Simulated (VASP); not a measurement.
Set up this calculation in VASP 6.6.1, as the native input.

```yaml
Task: relaxation of shape and atoms at fixed volume
Functional: r2SCAN
Potentials_or_basis: VASP PAW PBE potentials, release 64 (Sn_d, O)
Cutoff: 600 eV
k_mesh: 6 × 6 × 6
Occupations: gaussian, width 0.02 eV
Spin: no spin polarisation
Dipole_correction: no
Further_INCAR_settings: ALGO = Normal; EDIFF = 1e-07; IBRION = 2; EDIFFG = -0.01; NSW = 50; ISIF = 4
```

Crystal: SnO2.

```xyz
12
Lattice="-3.1682 3.3315 3.3315 3.1682 -3.3315 3.3315 3.1682 3.3315 -3.3315" Properties=species:S:1:pos:R:3 pbc="T T T"
Sn    0.0000    4.9973    1.6656
Sn    3.1682   -1.6658    1.6660
Sn    1.5841    1.6658    1.6658
Sn   -1.5841    1.6658    1.6658
O     1.5843    1.6658   -0.3725
O     3.1682    2.9591    1.6661
O     4.7522    1.6658   -0.3725
O     3.1682    0.3725    1.6661
O     0.0000    2.9591    1.6655
O     0.0000    0.3725    1.6655
O    -1.5839    1.6658    3.7040
O     1.5839    1.6658    3.7040
```

One way to write it, as run:

POSCAR

```
SnO2
1.0
   -3.1682334082      3.3315230893      3.3315297032
    3.1682334082     -3.3315230893      3.3315297032
    3.1682334082      3.3315230893     -3.3315297032
Sn O
4 8
Direct
    0.9999687264      0.2499687264      0.7500000000
    0.0000312736      0.7500312736      0.2500000000
    0.5000000000      0.5000000000      0.5000000000
    0.5000000000      0.0000000000      0.0000000000
    0.1941001921      0.1941267559      0.5000265639
    0.6941449339      0.7500445380      0.9441003959
    0.1941001921      0.6940736282      0.9999734361
    0.3059441422      0.7500445380      0.5558996041
    0.6940558578      0.2499554620      0.4441003959
    0.3058550661      0.2499554620      0.0558996041
    0.8058998079      0.3059263718      0.0000265639
    0.8058998079      0.8058732441      0.4999734361
```

INCAR.step1

```
  ALGO = Normal
  EDIFF = 1E-4
  ENCUT = 600
  GGA = PE
  ISMEAR = 0
  KPAR = 4
  LASPH = True
  LCHARG = False
  LREAL = False
  LWAVE = True
  NELM = 80
  PREC = Accurate
  SIGMA = 0.02
```

INCAR.step2

```
  ALGO = Normal
  EDIFF = 1E-7
  EDIFFG = -0.01
  ENCUT = 600
  IBRION = 2
  ISIF = 4
  ISMEAR = 0
  ISTART = 1
  KPAR = 4
  LASPH = True
  LCHARG = False
  LMIXTAU = True
  LREAL = False
  LWAVE = False
  METAGGA = R2SCAN
  NELM = 80
  NSW = 50
  PREC = Accurate
  SIGMA = 0.02
```

KPOINTS

```
k-points
0
Gamma
  6 6 6
```

Potentials or basis: VASP PAW PBE potentials, release 64 (Sn_d, O).

The run is started by

```console
$ cat potpaw_PBE.64/Sn_d/POTCAR potpaw_PBE.64/O/POTCAR > POTCAR
$ cp INCAR.step1 INCAR
$ mpirun -np 4 vasp_std > vasp.out
$ cp INCAR.step2 INCAR
$ mpirun -np 4 vasp_std > vasp.out
```

Results of the run:

| Property | Result |
| --- | --- |
| Energy gained by relaxing | 0.7 meV/atom |
| Ionic steps | 4 |
| Pressure after relaxing | 7.7 GPa |
| Largest force after relaxing | 0.006 eV/Å |
| Band gap on the k mesh | 2.14 eV |

Caveat: the PAW data sets were made with another functional, which shifts forces and pressure a little; spin-orbit coupling is left out, which moves the levels of the heavy elements.

It took 32 min on 4 MPI ranks on Intel(R) Xeon(R) Platinum 8259CL CPU @ 2.50GHz (Skylake/Cascade Lake) (shared host), peak memory 0.61 GiB a rank.
